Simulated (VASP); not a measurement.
# Pd in VASP: relaxation of the atoms with PBEsol

Aim: the relaxation of the atoms of Pd with PBEsol.

Everything below comes from runs of VASP 6.6.1. Logs are shortened: lines on timing, memory, paths and dates and some standing lists are left out, and cuts for length are marked.

## (1) The cell of the first run

The cell holds a slab with vacuum, 6 atoms: a = 2.740 Å, b = 2.740 Å, c = 26.186 Å, α = 90.00°, β = 90.00°, γ = 120.00°.

## (2) Relaxation of the atoms, PBEsol

INCAR

```
SYSTEM = Pd
PREC = Accurate ; ENCUT = 450
EDIFF = 1E-7 ; ISMEAR = 0
SIGMA = 0.1 ; LREAL = .False.
LASPH = .True. ; NELM = 120
ALGO = Normal ; ISIF = 2
LWAVE = .False. ; LCHARG = .False.
LDIPOL = .True. ; IDIPOL = 3
DIPOL = 0.5 0.5 0.500 ; GGA = PS
IBRION = 2 ; NSW = 80
EDIFFG = -0.02 ; GGA_COMPAT = .False.
NELMIN = 4 ; NELMDL = -8
```

KPOINTS

```
regular mesh
0
Gamma
  15 15 1
  0 0 0
```

POSCAR

```
Pd
1.0
    2.7400216570      0.0000000000      0.0000000000
   -1.3700108285      2.3729283619      0.0000000000
    0.0000000000      0.0000000000     26.1860915730
Pd
6
Direct
    0.6666666667      0.3333333333      0.2864115853
    0.3333333333      0.6666666667      0.3718469512
    0.0000000000      0.0000000000      0.4572823171
    0.6666666667      0.3333333333      0.5427176829
    0.3333333333      0.6666666667      0.6281530488
    0.0000000000      0.0000000000      0.7135884147
```

Potentials or basis: VASP PAW PBE potentials, release 64 (Pd).

Run with:

```
> cat potpaw_PBE.64/Pd/POTCAR > POTCAR
> mpirun -np 1 vasp_std > vasp.out
```

OUTCAR:

```text
SYSTEM = Pd
   PREC = Accurate
   ENCUT = 450
   EDIFF = 1E-7
   ISMEAR = 0
   LREAL = .False.
   LASPH = .True.
   NELM = 120
   ISIF = 2
   GGA = PS
   IBRION = 2
   NSW = 80
   EDIFFG = -0.02
   NELMIN = 4
   NELMDL = -8

 ion  position               nearest neighbor table
   1  0.667  0.333  0.286-   2 2.74   2 2.74   2 2.74
   2  0.333  0.667  0.372-   1 2.74   3 2.74   1 2.74   3 2.74   3 2.74   1 2.74
   3  0.000  0.000  0.457-   4 2.74   4 2.74   4 2.74   2 2.74   2 2.74   2 2.74
   4  0.667  0.333  0.543-   3 2.74   3 2.74   3 2.74   5 2.74   5 2.74   5 2.74
   5  0.333  0.667  0.628-   6 2.74   4 2.74   4 2.74   6 2.74   6 2.74   4 2.74
   6  0.000  0.000  0.714-   5 2.74   5 2.74   5 2.74

  LATTYP: Found a hexagonal cell.
 ALAT       =     2.7400216570
 C/A-ratio  =     9.5568921896

  Lattice vectors:

 A1 = (   2.7400216570,   0.0000000000,   0.0000000000)
 A2 = (  -1.3700108285,   2.3729283619,   0.0000000000)
 A3 = (   0.0000000000,   0.0000000000,  26.1860915730)

Analysis of symmetry for initial positions (statically):
=====================================================================
 Subroutine PRICEL returns:
 Original cell was already a primitive cell.

 Routine SETGRP: Setting up the symmetry group for a
 hexagonal supercell.

 Subroutine GETGRP returns: Found 12 space group operations
 (whereof  6 operations were pure point group operations)
 out of a pool of 24 trial point group operations.

The static configuration has the point symmetry C_3v.
 The point group associated with its full space group is D_3d.

Analysis of symmetry for dynamics (positions and initial velocities):
=====================================================================
 Subroutine PRICEL returns:
 Original cell was already a primitive cell.

 Routine SETGRP: Setting up the symmetry group for a
 hexagonal supercell.

 Subroutine GETGRP returns: Found 12 space group operations
 (whereof  6 operations were pure point group operations)
 out of a pool of 24 trial point group operations.

The dynamic configuration has the point symmetry C_3v.
 The point group associated with its full space group is D_3d.

 Subroutine INISYM returns: Found 12 space group operations
 (whereof  6 operations are pure point group operations),
 and found     1 'primitive' translations

----------------------------------------------------------------------------------------

                                     Primitive cell

  volume of cell :     170.2587

  direct lattice vectors                    reciprocal lattice vectors
     2.740021657  0.000000000  0.000000000     0.364960619  0.210710112  0.000000000
    -1.370010829  2.372928362  0.000000000     0.000000000  0.421420223  0.000000000
     0.000000000  0.000000000 26.186091573     0.000000000  0.000000000  0.038188211

  length of vectors
     2.740021657  2.740021657 26.186091573     0.421420223  0.421420223  0.038188211

  position of ions in fractional coordinates (direct lattice)
     0.666666667  0.333333333  0.286411585
     0.333333333  0.666666667  0.371846951
     0.000000000  0.000000000  0.457282317
     0.666666667  0.333333333  0.542717683
     0.333333333  0.666666667  0.628153049
     0.000000000  0.000000000  0.713588415

  ion indices of the primitive-cell ions
   primitive index   ion index
                 1           1
                 2           2
                 3           3
                 4           4
                 5           5
                 6           6

----------------------------------------------------------------------------------------

 KPOINTS: regular mesh

Automatic generation of k-mesh.
 Grid dimensions read from file:
 generate k-points for:   15   15    1

 Generating k-lattice:

  Cartesian coordinates                     Fractional coordinates (reciprocal lattice)
     0.024330708  0.014047341  0.000000000     0.066666667  0.000000000  0.000000000
     0.000000000  0.028094682  0.000000000     0.000000000  0.066666667  0.000000000
     0.000000000  0.000000000  0.038188211     0.000000000  0.000000000  1.000000000

  Length of vectors
     0.028094682  0.028094682  0.038188211

  Shift w.r.t. Gamma in fractional coordinates (k-lattice)
     0.000000000  0.000000000  0.000000000

 Subroutine IBZKPT returns following result:
 ===========================================

 Found     27 irreducible k-points:

 Following reciprocal coordinates:
            Coordinates               Weight
  0.000000  0.000000  0.000000      1.000000
  0.066667 -0.000000  0.000000      6.000000
  0.133333 -0.000000  0.000000      6.000000
  0.200000 -0.000000  0.000000      6.000000
  0.266667 -0.000000  0.000000      6.000000
  0.333333  0.000000  0.000000      6.000000
[... 16 lines left out ...]
  0.333333  0.200000  0.000000     12.000000
  0.400000  0.200000  0.000000      6.000000
 [... further k-points ...]
   k-points           NKPTS =     27   k-points in BZ     NKDIM =     27   number of bands    NBANDS=     36
   number of dos      NEDOS =    301   number of ions     NIONS =      6
   total plane-waves  NPLWV =  76800
   dimension x,y,z NGX =    20 NGY =   20 NGZ =  192
   dimension x,y,z NGXF=    40 NGYF=   40 NGZF=  384
   ions per type =               6
   NGX,Y,Z   is equivalent  to a cutoff of  12.13, 12.13, 12.19 a.u.
   NGXF,Y,Z  is equivalent  to a cutoff of  24.27, 24.27, 24.38 a.u.
 SYSTEM =  Pd
   PREC   = accura    normal or accurate (medium, high low for compatibility)
   ISTART =      0    job   : 0-new  1-cont  2-samecut
   ICHARG =      2    charge: 1-file 2-atom 10-const
   ISPIN  =      1    spin polarized calculation?
   LNONCOLLINEAR =      F non collinear calculations
   LSORBIT =      F    spin-orbit coupling
   LASPH  =      T    aspherical Exc in radial PAW
   ENCUT  =  450.0 eV  33.07 Ry    5.75 a.u.   4.74  4.74 45.29*2*pi/ulx,y,z
   NELM   =    120;   NELMIN=  4; NELMDL= -8     # of ELM steps
   EDIFF  = 0.1E-06   stopping-criterion for ELM
   LREAL  =      F    real-space projection
   EDIFFG = -.2E-01   stopping-criterion for IOM
   NSW    =     80    number of steps for IOM
   IBRION =      2    ionic relax: 0-MD 1-quasi-New 2-CG
   NFREE  =      1    steps in history (QN), initial steepest desc. (CG)
   ISIF   =      2    stress and relaxation
   ISYM   =      2    0-nonsym 1-usesym 2-fastsym
   POTIM  = 0.5000    time-step for ionic-motion
   TEBEG  =    0.0;   TEEND  =   0.0 temperature during run
   PSTRESS=    0.0 pullay stress
   NELECT =      60.0000    total number of electrons
   NUPDOWN=      -1.0000    fix difference up-down
   EMIN   =  10.00;   EMAX   =-10.00  energy-range for DOS
   EFERMI =   0.00;   METHOD = LEGACY
   ISMEAR =     0;   SIGMA  =   0.10  broadening in eV -4-tet -1-fermi 0-gaus
   EFERMI_NEDOS =   21; number of points for ismear=-14 and -15
   IALGO  =     38    algorithm
   IMIX   =      4    mixing-type and parameters
     AMIX     =   0.40;   BMIX     =  1.00
     AMIX_MAG =   1.60;   BMIX_MAG =  1.00
  volume/ion in A,a.u.               =      28.38       191.49
  Fermi-wavevector in a.u.,A,eV,Ry     =   1.156349  2.185182 18.192925  1.337142
  Thomas-Fermi vector in A             =   2.292970
   LORBIT       =      0    0 simple, 1 ext, 2 COOP (PROOUT), +10 PAW based schemes
   GGA     = PS    functional components
   LHFCALC =     F    Hartree Fock is set to
   AEXX    =    0.0000 exact exchange contribution
   IVDW    =     0    specifies the selected vdW correction
   LEPSILON=     F    determine dielectric tensor
   LRPA    =     F    only Hartree local field effects (RPA)
 conjugate gradient relaxation of ions
 non-spin polarized calculation
 Gauss-broadening in eV      SIGMA  =   0.10
  energy-cutoff  :      450.00
  volume of cell :      170.26
 maximum number of plane-waves:      3727
 NGX is ok and might be reduce to    20

 dipolmoment           0.000000      0.000000      0.000000 electrons x Angstroem

--------------------------------------- Ionic step        1  -------------------------------------------

 number of electron      60.0000001 magnetization

 Free energy of the ion-electron system (eV)
  ---------------------------------------------------
  ext. energy  EPLUGINS =         0.00000000
  ---------------------------------------------------
  free energy    TOTEN  =       -34.42891605 eV

  energy without entropy =      -34.35460039  energy(sigma->0) =      -34.39175822

------------------------ aborting loop because EDIFF is reached ----------------------------------------

  FORCE on cell =-STRESS in cart. coord.  units (eV):
  Direction    XX          YY          ZZ          XY          YZ          ZX
  --------------------------------------------------------------------------------------
  -------------------------------------------------------------------------------------
  Total       -2.5307237     -2.5307237     -0.1968287      0.0000000      0.0000000      0.0000000
  in kB      -23.8147494    -23.8147494     -1.8522079      0.0000000      0.0000000      0.0000000
  external PRESSURE =     -16.4939022 kB  Pullay stress =       0.0000000 kB
[... 105 lines left out ...]
  energy  without entropy=      -34.3556675851  energy(sigma->0) =      -34.39262747

--------------------------------------- Ionic step        4  -------------------------------------------

 number of electron      60.0000002 magnetization

 dipolmoment           0.000000      0.000000     -0.000002 electrons x Angstroem

 Free energy of the ion-electron system (eV)
  ---------------------------------------------------
  ext. energy  EPLUGINS =         0.00000000
  ---------------------------------------------------
  free energy    TOTEN  =       -34.42968711 eV

  energy without entropy =      -34.35584348  energy(sigma->0) =      -34.39276529

 E-fermi :   2.4435     XC(G=0):  -7.5518

 val. band max:        2.4369394888   @ k =   0.4000  -0.0000   0.0000
 cond. band min:       2.4497482366   @ k =   0.4000   0.2000   0.0000
 fundamental gap:      0.0128087477
 Fermi energy:         2.4434908053

 k-point     1 :       0.0000    0.0000    0.0000
  band No.  band energies     occupation
      1      -4.6758      2.00000
      2      -4.0233      2.00000
      3      -3.2628      2.00000
      4      -2.9841      2.00000
      5      -2.6845      2.00000
      6      -2.6624      2.00000
[... 925 lines left out ...]
     35       8.0403      0.00000
     36       8.3637      0.00000

 [... further k-points ...]

------------------------ aborting loop because EDIFF is reached ----------------------------------------

 vacuum level on the upper side and lower side of the slab       (xc-potential included)        -0.096        -0.096

  FORCE on cell =-STRESS in cart. coord.  units (eV):
  Direction    XX          YY          ZZ          XY          YZ          ZX
  --------------------------------------------------------------------------------------
  -------------------------------------------------------------------------------------
  Total       -2.5462917     -2.5462917     -0.2590969      0.0000000      0.0000000      0.0000000
  in kB      -23.9612480    -23.9612480     -2.4381675      0.0000000      0.0000000      0.0000000
  external PRESSURE =     -16.7868878 kB  Pullay stress =       0.0000000 kB

 VOLUME and BASIS-vectors are now :
 -----------------------------------------------------------------------------
  energy-cutoff  :      450.00
  volume of cell :      170.26
      direct lattice vectors                 reciprocal lattice vectors
     2.740021657  0.000000000  0.000000000     0.364960619  0.210710112  0.000000000
    -1.370010829  2.372928362  0.000000000     0.000000000  0.421420223  0.000000000
     0.000000000  0.000000000 26.186091573     0.000000000  0.000000000  0.038188211
[... 12 lines left out ...]
  FREE ENERGIE OF THE ION-ELECTRON SYSTEM (eV)
  ---------------------------------------------------
  free  energy   TOTEN  =       -34.4296871103 eV

  energy  without entropy=      -34.3558434783  energy(sigma->0) =      -34.39276529

 reached required accuracy - stopping structural energy minimisation

 vacuum level on the upper side and lower side of the slab         7.713         7.712
```

Wall time 13 min (1 thread of Oxide Virtual Turin-like, shared host); peak memory 0.29 GiB.

What came out:

```
Free energy                  : -34.4297 eV
Energy gained by relaxing    : 0.1 meV/atom
Ionic steps                  : 4
Largest force after relaxing : 0.014 eV/Å
Band gap on the k mesh       : zero (bands 30 and 31 overlap by 1.01 eV)
```

Forces in eV/Å, atoms in the order of the input:
```
Pd   0.000  0.000  0.014
Pd   0.000  0.000  0.009
Pd   0.000  0.000  0.013
Pd   0.000  0.000 -0.013
Pd   0.000  0.000 -0.009
Pd   0.000  0.000 -0.014
```

The path:
| step | energy change (eV) | largest force (eV/Å) | pressure (GPa) |
| --- | --- | --- | --- |
| 1 | 0.0000 | 0.0939 | -1.65 |
| 2 | -0.0006 | 0.0304 | -1.68 |
| 3 | -0.0007 | 0.0322 | -1.68 |
| 4 | -0.0008 | 0.0138 | -1.68 |

Final structure:
```yaml
crystal:
  lattice:
    - [2.74002, 0.00000, 0.00000]
    - [-1.37001, 2.37293, 0.00000]
    - [0.00000, 0.00000, 26.18609]
  atoms:
    - { symbol: Pd, position: [0.66667, 0.33333, 0.28633] }
    - { symbol: Pd, position: [0.33333, 0.66667, 0.37212] }
    - { symbol: Pd, position: [0.00000, 0.00000, 0.45730] }
    - { symbol: Pd, position: [0.66667, 0.33333, 0.54270] }
    - { symbol: Pd, position: [0.33333, 0.66667, 0.62788] }
    - { symbol: Pd, position: [0.00000, 0.00000, 0.71367] }
```

Levels at points of the mesh, in eV from the Fermi level:
| k point | band 25 | band 26 | band 27 | band 28 | band 29 | band 30 | band 31 | band 32 | band 33 | band 34 |
| --- | --- | --- | --- | --- | --- | --- | --- | --- | --- | --- |
| (0.00, 0.00, 0.00) | -1.22 | -1.22 | -0.98 | -0.98 | -0.84 | -0.61 | -0.61 | -0.22 | -0.22 | -0.04 |

Caveat: the PAW data sets were made with another functional, which shifts forces and pressure a little.
